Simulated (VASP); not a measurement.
# Si2Ge2P (P-3m1) in VASP: relaxation of cell and atoms with PBE

Aim: the relaxation of cell and atoms of Si2Ge2P with PBE.

All numbers are computed with VASP 6.6.1; they aren't measurements. Logs are shortened: lines on timing, memory, paths and dates and some standing lists are left out, and cuts for length are marked.

**1. The cell of the first run**

It takes space group P-3m1 (No. 164, trigonal). Conventional cell: a = 3.525 Å, b = 3.525 Å, c = 8.055 Å, α = 90.00°, β = 90.00°, γ = 120.00°. Si (site symmetry 3m) has 3 P at 2.47 Å and 3 Ge at 2.67 Å within 3.3 Å. Within 3.8 Å of Ge (site symmetry 3m) lie 4 Si at 2.67 to 3.51 Å and 9 Ge at 2.71 to 3.53 Å and 3 P at 3.74 Å. P (site symmetry -3m) has 6 Si at 2.47 Å within 3.3 Å.

The cell was generated, and may not be a known phase.

**2. Relaxation of cell and atoms, PBE**

INCAR reads:

```
ALGO = Normal
EDIFF = 1E-7
EDIFFG = -0.01
ENCUT = 600
GGA = PE
IBRION = 2
ISIF = 3
ISMEAR = 0
LASPH = T
LCHARG = F
LREAL = F
LWAVE = F
NELM = 100
NSW = 100
PREC = Accurate
SIGMA = 0.1
```

KPOINTS reads:

```
k-points
0
Gamma
  12 12 6
```

POSCAR reads:

```
Si2Ge2P
1.0
    3.5252188479      0.0000000000      0.0000000000
   -1.7626094239      3.0529290762      0.0000000000
    0.0000000000      0.0000000000      8.0548675982
Si Ge P
2 2 1
Direct
    0.6666666667      0.3333333333      0.8252933034
    0.3333333333      0.6666666667      0.1747066966
    0.6666666667      0.3333333333      0.3892826744
    0.3333333333      0.6666666667      0.6107173256
    0.0000000000      0.0000000000      0.0000000000
```

Potentials or basis: VASP PAW PBE potentials, release 64 (Si, Ge_d, P).

The run is started by

```console
cat potpaw_PBE.64/Si/POTCAR potpaw_PBE.64/Ge_d/POTCAR potpaw_PBE.64/P/POTCAR > POTCAR
mpirun -np 1 vasp_std > vasp.out
```

OUTCAR:

```text
EDIFF = 1E-7
   EDIFFG = -0.01
   ENCUT = 600
   GGA = PE
   IBRION = 2
   ISIF = 3
   ISMEAR = 0
   LASPH = T
   LREAL = F
   NELM = 100
   NSW = 100
   PREC = Accurate

 ion  position               nearest neighbor table
   1  0.667  0.333  0.825-   5 2.47   5 2.47   5 2.47   4 2.67   4 2.67   4 2.67
   2  0.333  0.667  0.175-   5 2.47   5 2.47   5 2.47   3 2.67   3 2.67   3 2.67
   3  0.667  0.333  0.389-   2 2.67   2 2.67   2 2.67   4 2.71   4 2.71   4 2.71
   4  0.333  0.667  0.611-   1 2.67   1 2.67   1 2.67   3 2.71   3 2.71   3 2.71
   5  0.000  0.000  0.000-   1 2.47   2 2.47   2 2.47   1 2.47   1 2.47   2 2.47

  LATTYP: Found a hexagonal cell.
 ALAT       =     3.5252188479
 C/A-ratio  =     2.2849269636

  Lattice vectors:

 A1 = (   3.5252188479,   0.0000000000,   0.0000000000)
 A2 = (  -1.7626094239,   3.0529290762,   0.0000000000)
 A3 = (   0.0000000000,   0.0000000000,   8.0548675982)

Analysis of symmetry for initial positions (statically):
=====================================================================
 Subroutine PRICEL returns:
 Original cell was already a primitive cell.

 Routine SETGRP: Setting up the symmetry group for a
 hexagonal supercell.

 Subroutine GETGRP returns: Found 12 space group operations
 (whereof 12 operations were pure point group operations)
 out of a pool of 24 trial point group operations.

The static configuration has the point symmetry D_3d.

Analysis of symmetry for dynamics (positions and initial velocities):
=====================================================================
 Subroutine PRICEL returns:
 Original cell was already a primitive cell.

 Routine SETGRP: Setting up the symmetry group for a
 hexagonal supercell.

 Subroutine GETGRP returns: Found 12 space group operations
 (whereof 12 operations were pure point group operations)
 out of a pool of 24 trial point group operations.

The dynamic configuration has the point symmetry D_3d.

 Subroutine INISYM returns: Found 12 space group operations
 (whereof 12 operations are pure point group operations),
 and found     1 'primitive' translations

----------------------------------------------------------------------------------------

                                     Primitive cell

  volume of cell :      86.6884

  direct lattice vectors                    reciprocal lattice vectors
     3.525218848  0.000000000  0.000000000     0.283670332  0.163777142  0.000000000
    -1.762609424  3.052929076  0.000000000     0.000000000  0.327554285  0.000000000
     0.000000000  0.000000000  8.054867598     0.000000000  0.000000000  0.124148534

  length of vectors
     3.525218848  3.525218848  8.054867598     0.327554285  0.327554285  0.124148534

  position of ions in fractional coordinates (direct lattice)
     0.666666667  0.333333333  0.825293303
     0.333333333  0.666666667  0.174706697
     0.666666667  0.333333333  0.389282674
     0.333333333  0.666666667  0.610717326
     0.000000000  0.000000000  0.000000000

  ion indices of the primitive-cell ions
   primitive index   ion index
                 1           1
                 2           2
                 3           3
                 4           4
                 5           5

----------------------------------------------------------------------------------------

 KPOINTS: k-points

Automatic generation of k-mesh.
 Grid dimensions read from file:
 generate k-points for:   12   12    6

 Generating k-lattice:

  Cartesian coordinates                     Fractional coordinates (reciprocal lattice)
     0.023639194  0.013648095  0.000000000     0.083333333 -0.000000000  0.000000000
     0.000000000  0.027296190  0.000000000     0.000000000  0.083333333  0.000000000
     0.000000000  0.000000000  0.020691422     0.000000000  0.000000000  0.166666667

  Length of vectors
     0.027296190  0.027296190  0.020691422

  Shift w.r.t. Gamma in fractional coordinates (k-lattice)
     0.000000000  0.000000000  0.000000000

 Subroutine IBZKPT returns following result:
 ===========================================

 Found    100 irreducible k-points:

 Following reciprocal coordinates:
            Coordinates               Weight
  0.000000  0.000000  0.000000      1.000000
  0.083333 -0.000000  0.000000      6.000000
  0.166667  0.000000  0.000000      6.000000
  0.250000  0.000000  0.000000      6.000000
  0.333333 -0.000000  0.000000      6.000000
  0.416667 -0.000000  0.000000      6.000000
[... 16 lines left out ...]
  0.166667  0.000000  0.166667      6.000000
  0.000000  0.166667  0.166667      6.000000
 [... further k-points ...]
   k-points           NKPTS =    100   k-points in BZ     NKDIM =    100   number of bands    NBANDS=     24
   number of dos      NEDOS =    301   number of ions     NIONS =      5
   total plane-waves  NPLWV =  50176
   dimension x,y,z NGX =    28 NGY =   28 NGZ =   64
   dimension x,y,z NGXF=    56 NGYF=   56 NGZF=  128
   ions per type =               2   2   1
   NGX,Y,Z   is equivalent  to a cutoff of  13.20, 13.20, 13.21 a.u.
   NGXF,Y,Z  is equivalent  to a cutoff of  26.41, 26.41, 26.42 a.u.
 SYSTEM =  unknown system
   PREC   = accura    normal or accurate (medium, high low for compatibility)
   ISTART =      0    job   : 0-new  1-cont  2-samecut
   ICHARG =      2    charge: 1-file 2-atom 10-const
   ISPIN  =      1    spin polarized calculation?
   LNONCOLLINEAR =      F non collinear calculations
   LSORBIT =      F    spin-orbit coupling
   LASPH  =      T    aspherical Exc in radial PAW
   ENCUT  =  600.0 eV  44.10 Ry    6.64 a.u.   7.04  7.04 16.09*2*pi/ulx,y,z
   NELM   =    100;   NELMIN=  2; NELMDL= -5     # of ELM steps
   EDIFF  = 0.1E-06   stopping-criterion for ELM
   LREAL  =      F    real-space projection
   EDIFFG = -.1E-01   stopping-criterion for IOM
   NSW    =    100    number of steps for IOM
   IBRION =      2    ionic relax: 0-MD 1-quasi-New 2-CG
   NFREE  =      1    steps in history (QN), initial steepest desc. (CG)
   ISIF   =      3    stress and relaxation
   ISYM   =      2    0-nonsym 1-usesym 2-fastsym
   POTIM  = 0.5000    time-step for ionic-motion
   TEBEG  =    0.0;   TEEND  =   0.0 temperature during run
   PSTRESS=    0.0 pullay stress
   NELECT =      41.0000    total number of electrons
   NUPDOWN=      -1.0000    fix difference up-down
   EMIN   =  10.00;   EMAX   =-10.00  energy-range for DOS
   EFERMI =   0.00;   METHOD = LEGACY
   ISMEAR =     0;   SIGMA  =   0.10  broadening in eV -4-tet -1-fermi 0-gaus
   EFERMI_NEDOS =   21; number of points for ismear=-14 and -15
   IALGO  =     38    algorithm
   IMIX   =      4    mixing-type and parameters
     AMIX     =   0.40;   BMIX     =  1.00
     AMIX_MAG =   1.60;   BMIX_MAG =  1.00
  volume/ion in A,a.u.               =      17.34       117.00
  Fermi-wavevector in a.u.,A,eV,Ry     =   1.275506  2.410356 22.135517  1.626915
  Thomas-Fermi vector in A             =   2.408214
   LORBIT       =      0    0 simple, 1 ext, 2 COOP (PROOUT), +10 PAW based schemes
   GGA     = PE    functional components
   LHFCALC =     F    Hartree Fock is set to
   AEXX    =    0.0000 exact exchange contribution
   IVDW    =     0    specifies the selected vdW correction
   LEPSILON=     F    determine dielectric tensor
   LRPA    =     F    only Hartree local field effects (RPA)
 conjugate gradient relaxation of ions
 non-spin polarized calculation
 Gauss-broadening in eV      SIGMA  =   0.10
  energy-cutoff  :      600.00
  volume of cell :       86.69
 maximum number of plane-waves:      2916
   NGX = 15   NGY = 15   NGZ = 33

--------------------------------------- Ionic step        1  -------------------------------------------

 number of electron      40.9999984 magnetization

 Free energy of the ion-electron system (eV)
  ---------------------------------------------------
  ext. energy  EPLUGINS =         0.00000000
  ---------------------------------------------------
  free energy    TOTEN  =       -23.98800788 eV

  energy without entropy =      -23.97833434  energy(sigma->0) =      -23.98317111

------------------------ aborting loop because EDIFF is reached ----------------------------------------

  FORCE on cell =-STRESS in cart. coord.  units (eV):
  Direction    XX          YY          ZZ          XY          YZ          ZX
  --------------------------------------------------------------------------------------
  -------------------------------------------------------------------------------------
  Total        0.0712332      0.0712332      0.2117192      0.0000000     -0.0000000      0.0000000
  in kB        1.3165331      1.3165331      3.9129988      0.0000000     -0.0000000      0.0000000
  external PRESSURE =       2.1820217 kB  Pullay stress =       0.0000000 kB
[... 258 lines left out ...]
  energy  without entropy=      -23.9815351457  energy(sigma->0) =      -23.98616546

--------------------------------------- Ionic step        8  -------------------------------------------

 number of electron      40.9999990 magnetization

 Free energy of the ion-electron system (eV)
  ---------------------------------------------------
  ext. energy  EPLUGINS =         0.00000000
  ---------------------------------------------------
  free energy    TOTEN  =       -23.99080657 eV

  energy without entropy =      -23.98154760  energy(sigma->0) =      -23.98617709

 E-fermi :   7.5103     XC(G=0): -10.8770

 val. band max:        7.5085295312   @ k =   0.4167   0.1667   0.5000
 cond. band min:       7.5195346686   @ k =   0.0833  -0.0000   0.0000
 fundamental gap:      0.0110051374
 Fermi energy:         7.5102932555

 k-point     1 :       0.0000    0.0000    0.0000
  band No.  band energies     occupation
      1     -17.0518      2.00000
      2     -17.0518      2.00000
      3     -17.0166      2.00000
      4     -17.0166      2.00000
      5     -17.0027      2.00000
      6     -16.9534      2.00000
[... 637 lines left out ...]
     23       9.7006      0.00000
     24      10.7889      0.00000

 [... further k-points ...]

------------------------ aborting loop because EDIFF is reached ----------------------------------------

  FORCE on cell =-STRESS in cart. coord.  units (eV):
  Direction    XX          YY          ZZ          XY          YZ          ZX
  --------------------------------------------------------------------------------------
  -------------------------------------------------------------------------------------
  Total        0.0038163      0.0038163      0.0063430      0.0000000     -0.0000000     -0.0000000
  in kB        0.0704870      0.0704870      0.1171552      0.0000000     -0.0000000     -0.0000000
  external PRESSURE =       0.0860431 kB  Pullay stress =       0.0000000 kB
[... 20 lines left out ...]
  FREE ENERGIE OF THE ION-ELECTRON SYSTEM (eV)
  ---------------------------------------------------
  free  energy   TOTEN  =       -23.9908065742 eV

  energy  without entropy=      -23.9815475979  energy(sigma->0) =      -23.98617709

 reached required accuracy - stopping structural energy minimisation
```

It took 9.8 min on 1 thread of AMD EPYC 9R45 (Zen 5), shared host; peak memory 0.36 GiB.

Results:

```
Free energy                           : -23.9908 eV
Relaxed volume                        : 17.35 Å³/atom
Relaxed cell                          : a = 3.523 Å, b = 3.523 Å, c = 8.072 Å, α = 90.00°, β = 90.00°, γ = 120.00°
Space group after relaxing (to 0.1 Å) : P-3m1 (No. 164)
Energy gained by relaxing             : 0.6 meV/atom
Ionic steps                           : 8
Pressure after relaxing               : 0.0 GPa
Largest force after relaxing          : 0.007 eV/Å
Band gap on the k mesh                : zero (an odd number of electrons rules out a gap without spin polarisation)
```

Forces in eV/Å, atoms in the order of the input:
```
Si   0.000  0.000  0.001
Si   0.000  0.000 -0.001
Ge   0.000  0.000 -0.007
Ge   0.000  0.000  0.007
P    0.000  0.000  0.000
```

The path:
```
step  energy change (eV)  largest force (eV/Å)  pressure (GPa)  volume (Å³)
   1              0.0000                0.1486            0.22        86.69
   2             -0.0019                0.0778           -0.14        86.98
   3             -0.0021                0.0392           -0.33        87.15
   4             -0.0028                0.0106           -0.06        86.78
   5             -0.0028                0.0100            0.02        86.71
   6             -0.0028                0.0104            0.01        86.73
   7             -0.0028                0.0106            0.00        86.75
   8             -0.0028                0.0070            0.01        86.74
```

Final structure:
```xyz
5
Lattice="3.5227 0.0000 0.0000 -1.7613 3.0507 0.0000 0.0000 0.0000 8.0717" Properties=species:S:1:pos:R:3 pbc="T T T"
Si    1.7613    1.0169    6.6449
Si    0.0000    2.0338    1.4269
Ge    1.7613    1.0169    3.1379
Ge    0.0000    2.0338    4.9338
P     0.0000    0.0000    8.0717
```

Caveat: an odd number of electrons without spin polarisation forces a metal; a magnetic or distorted state may lie lower.
